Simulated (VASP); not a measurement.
# TaC (Fm-3m) in VASP: single point with PBE

Aim: the single point of TaC with PBE.

Everything below comes from runs of VASP 6.6.1. Logs are shortened: lines on timing, memory, paths and dates and some standing lists are left out, and cuts for length are marked.

### Step 1. The cell of the first run

The structure is cubic, space group Fm-3m (No. 225). The conventional cell has a = 4.446 Å, b = 4.446 Å, c = 4.446 Å, α = 90.00°, β = 90.00°, γ = 90.00°. Ta (site symmetry m-3m) has 6 C at 2.22 Å within 2.9 Å. Within 2.9 Å of C (site symmetry m-3m) lie 6 Ta at 2.22 Å.

### Step 2. Single point, PBE

Contents of POSCAR:

```
TaC
1.0
    3.1437967500      0.0000000000      0.0000000000
    1.5718983750      2.7226078498      0.0000000000
    1.5718983750      0.9075359499      2.5668992975
Ta C
1 1
Direct
    0.0000000000      0.0000000000      0.0000000000
    0.5000000000      0.5000000000      0.5000000000
```

Contents of INCAR.step1:

```
  ALGO = Normal
  EDIFF = 1E-6
  ENCUT = 520
  GGA = PE
  GGA_COMPAT = False
  ISIF = 2
  ISMEAR = 0
  LASPH = True
  LCHARG = True
  LMAXMIX = 4
  LORBIT = 11
  LREAL = False
  LWAVE = False
  NBANDS = 14
  NEDOS = 2001
  NELM = 120
  PREC = Accurate
  SIGMA = 0.05
```

Contents of KPOINTS.step1:

```
k-points
0
Gamma
  10 10 10
```

Contents of INCAR.step2:

```
  ALGO = Normal
  EDIFF = 1E-6
  ENCUT = 520
  GGA = PE
  GGA_COMPAT = False
  ICHARG = 11
  ISIF = 2
  ISMEAR = -5
  LASPH = True
  LCHARG = False
  LMAXMIX = 4
  LORBIT = 11
  LREAL = False
  LWAVE = False
  NEDOS = 2001
  NELM = 120
  PREC = Accurate
  SIGMA = 0.05
```

Contents of KPOINTS.step2:

```
k-points
0
Gamma
  15 15 15
```

Potentials or basis: VASP PAW PBE potentials, release 64 (Ta_pv, C).

Started as:

```console
> cat potpaw_PBE.64/Ta_pv/POTCAR potpaw_PBE.64/C/POTCAR > POTCAR
> cp INCAR.step1 INCAR
> cp KPOINTS.step1 KPOINTS
> mpirun -np 1 vasp_std > vasp.out
> cp INCAR.step2 INCAR
> cp KPOINTS.step2 KPOINTS
> mpirun -np 1 vasp_std > vasp.out
```

OUTCAR:

```text
EDIFF = 1E-6
   ENCUT = 520
   GGA = PE
   ICHARG = 11
   ISIF = 2
   ISMEAR = -5
   LASPH = True
   LORBIT = 11
   LREAL = False
   NELM = 120
   PREC = Accurate

 ion  position               nearest neighbor table
   1  0.000  0.000  0.000-   2 2.22   2 2.22   2 2.22   2 2.22   2 2.22   2 2.22
   2  0.500  0.500  0.500-   1 2.22   1 2.22   1 2.22   1 2.22   1 2.22   1 2.22

  LATTYP: Found a face centered cubic cell.
 ALAT       =     4.4460000012

  Lattice vectors:

 A1 = (   3.1437967500,   0.0000000000,   0.0000000000)
 A2 = (   1.5718983750,   2.7226078498,   0.0000000000)
 A3 = (   1.5718983750,   0.9075359499,   2.5668992975)

Analysis of symmetry for initial positions (statically):
=====================================================================
 Subroutine PRICEL returns:
 Original cell was already a primitive cell.

 Routine SETGRP: Setting up the symmetry group for a
 face centered cubic supercell.

 Subroutine GETGRP returns: Found 48 space group operations
 (whereof 48 operations were pure point group operations)
 out of a pool of 48 trial point group operations.

The static configuration has the point symmetry O_h .

Analysis of symmetry for dynamics (positions and initial velocities):
=====================================================================
 Subroutine PRICEL returns:
 Original cell was already a primitive cell.

 Routine SETGRP: Setting up the symmetry group for a
 face centered cubic supercell.

 Subroutine GETGRP returns: Found 48 space group operations
 (whereof 48 operations were pure point group operations)
 out of a pool of 48 trial point group operations.

The dynamic configuration has the point symmetry O_h .

 Subroutine INISYM returns: Found 48 space group operations
 (whereof 48 operations are pure point group operations),
 and found     1 'primitive' translations

----------------------------------------------------------------------------------------

                                     Primitive cell

  volume of cell :      21.9709

  direct lattice vectors                    reciprocal lattice vectors
     3.143796750  0.000000000  0.000000000     0.318086721 -0.183647454 -0.129858360
     1.571898375  2.722607850  0.000000000     0.000000000  0.367294908 -0.129858360
     1.571898375  0.907535950  2.566899298     0.000000000  0.000000000  0.389575080

  length of vectors
     3.143796750  3.143796750  3.143796750     0.389575080  0.389575080  0.389575080

[... 97 lines left out ...]
   ISMEAR =    -5;   SIGMA  =   0.05  broadening in eV -4-tet -1-fermi 0-gaus
   EFERMI_NEDOS =   21; number of points for ismear=-14 and -15
   IALGO  =     38    algorithm
   IMIX   =      4    mixing-type and parameters
     AMIX     =   0.40;   BMIX     =  1.00
     AMIX_MAG =   1.60;   BMIX_MAG =  1.00
  volume/ion in A,a.u.               =      10.99        74.13
  Fermi-wavevector in a.u.,A,eV,Ry     =   1.441526  2.724089 28.272865  2.077997
  Thomas-Fermi vector in A             =   2.560148
   LORBIT       =     11    0 simple, 1 ext, 2 COOP (PROOUT), +10 PAW based schemes
   GGA     = PE    functional components
   LHFCALC =     F    Hartree Fock is set to
   AEXX    =    0.0000 exact exchange contribution
   IVDW    =     0    specifies the selected vdW correction
   LEPSILON=     F    determine dielectric tensor
   LRPA    =     F    only Hartree local field effects (RPA)
 non-spin polarized calculation
 Fermi weights with tetrahedron method with Bloechl corrections
  energy-cutoff  :      520.00
  volume of cell :       21.97
 maximum number of plane-waves:       609

 number of electron      15.0000001 magnetization

 Free energy of the ion-electron system (eV)
  ---------------------------------------------------
  ext. energy  EPLUGINS =         0.00000000
  ---------------------------------------------------
  free energy    TOTEN  =       -22.19209638 eV

  energy without entropy =      -22.19209638  energy(sigma->0) =      -22.19209638

 E-fermi :   8.4924     XC(G=0): -13.2352

 val. band max:        8.6207558359   @ k =   0.0667   0.0667   0.0000
 cond. band min:       8.3724369223   @ k =   0.2000  -0.0000   0.0000
 fundamental gap:     -0.2483189136
 Fermi energy:         8.4923956823

 k-point     1 :       0.0000    0.0000    0.0000
  band No.  band energies     occupation
      1     -26.5868      2.00000
      2     -26.5868      2.00000
      3     -26.5868      2.00000
      4      -6.4054      2.00000
      5       7.1163      2.00000
      6       7.1163      2.00000
      7       7.1163      2.00000
      8       7.9721      2.00000
      9       7.9721      1.99749
     10       7.9721      2.34232
     11       9.1230      0.00000
[... 309 lines left out ...]
 k-point    24 :       0.2000    0.1333    0.0000
  band No.  band energies     occupation
      1     -26.7932      2.00000
      2     -26.6503      2.00000
      3     -26.6424      2.00000
      4      -5.3790      2.00000
      5       3.7093      2.00000
      6       5.4281      2.00000
      7       5.8748      2.00000
      8       6.7201      2.00000
      9       9.3652      0.00000
     10      10.1946      0.00000
     11      10.8911      0.00000

 [... further k-points ...]

------------------------ aborting loop because EDIFF is reached ----------------------------------------

  FORCE on cell =-STRESS in cart. coord.  units (eV):
  Direction    XX          YY          ZZ          XY          YZ          ZX
  --------------------------------------------------------------------------------------
  -------------------------------------------------------------------------------------
  Total        1.0062868      1.0062868      1.0062868      0.0000000     -0.0000000      0.0000000
  in kB       73.3810561     73.3810561     73.3810561      0.0000000     -0.0000000      0.0000000
  external PRESSURE =      73.3810561 kB  Pullay stress =       0.0000000 kB

 VOLUME and BASIS-vectors are now :
 -----------------------------------------------------------------------------
  energy-cutoff  :      520.00
  volume of cell :       21.97
      direct lattice vectors                 reciprocal lattice vectors
     3.143796750  0.000000000  0.000000000     0.318086721 -0.183647454 -0.129858360
     1.571898375  2.722607850  0.000000000     0.000000000  0.367294908 -0.129858360
     1.571898375  0.907535950  2.566899298     0.000000000  0.000000000  0.389575080

 POSITION                                       TOTAL-FORCE (eV/Angst)
 -----------------------------------------------------------------------------------
      0.00000      0.00000      0.00000        -0.000000     -0.000000      0.000000
      3.14380      1.81507      1.28345         0.000000      0.000000      0.000000
 -----------------------------------------------------------------------------------
    total drift:                               -0.000000      0.000000      0.000000

  FREE ENERGIE OF THE ION-ELECTRON SYSTEM (eV)
  ---------------------------------------------------
  free  energy   TOTEN  =       -22.1920963806 eV

  energy  without entropy=      -22.1920963806  energy(sigma->0) =      -22.19209638

 total charge

# of ion       s       p       d       tot
------------------------------------------
    1        0.303   6.277   2.397   8.978
    2        0.866   1.591   0.000   2.457
--------------------------------------------------
tot          1.170   7.868   2.397  11.435
```

OUTCAR.step1:

```text
EDIFF = 1E-6
   ENCUT = 520
   GGA = PE
   ISIF = 2
   ISMEAR = 0
   LASPH = True
   LORBIT = 11
   LREAL = False
[... 631 lines left out ...]
    total drift:                               -0.000000      0.000000      0.000000

  FREE ENERGIE OF THE ION-ELECTRON SYSTEM (eV)
  ---------------------------------------------------
  free  energy   TOTEN  =       -22.2017167672 eV

  energy  without entropy=      -22.2012862215  energy(sigma->0) =      -22.20150149

 total charge

# of ion       s       p       d       tot
------------------------------------------
    1        0.302   6.278   2.400   8.980
    2        0.866   1.590   0.000   2.456
--------------------------------------------------
tot          1.168   7.868   2.400  11.436
```

OSZICAR.step1:

```text
N       E                     dE             d eps       ncg     rms          rms(c)
DAV:   1     0.870968685141E+02    0.87097E+02   -0.78844E+03  1316   0.105E+03
DAV:   2    -0.228118570882E+02   -0.10991E+03   -0.10457E+03  1586   0.295E+02
DAV:   3    -0.256501093157E+02   -0.28383E+01   -0.28142E+01  1592   0.435E+01
DAV:   4    -0.256661026219E+02   -0.15993E-01   -0.15991E-01  1496   0.356E+00
DAV:   5    -0.256661911010E+02   -0.88479E-04   -0.88479E-04  1546   0.248E-01    0.256E+01
DAV:   6    -0.222528623456E+02    0.34133E+01   -0.75412E+00  1512   0.250E+01    0.922E+00
DAV:   7    -0.222297851855E+02    0.23077E-01   -0.43524E-01  1682   0.486E+00    0.628E+00
DAV:   8    -0.222085821854E+02    0.21203E-01   -0.10295E-01  1526   0.251E+00    0.160E+00
DAV:   9    -0.222017152858E+02    0.68669E-02   -0.14811E-02  1454   0.827E-01    0.160E-01
DAV:  10    -0.222017196728E+02   -0.43870E-05   -0.78088E-04  1742   0.299E-01    0.608E-02
DAV:  11    -0.222017183389E+02    0.13339E-05   -0.16725E-05  1430   0.469E-02    0.777E-03
DAV:  12    -0.222017170025E+02    0.13364E-05   -0.11392E-06  1194   0.109E-02    0.170E-03
DAV:  13    -0.222017167672E+02    0.23527E-06   -0.11594E-07   856   0.342E-03
   1 F= -.22201717E+02 E0= -.22201501E+02  d E =-.430546E-03
```

Wall time 28 s (1 thread of Intel Xeon 8259CL, shared host); peak memory 0.16 GiB.

Results:

```
Valence electrons inside the program's atomic spheres : Ta 8.98; C 2.46
```

Caveat: spin-orbit coupling is left out, which moves the levels of the heavy elements; tetrahedron occupations give inexact forces and stress in metals.
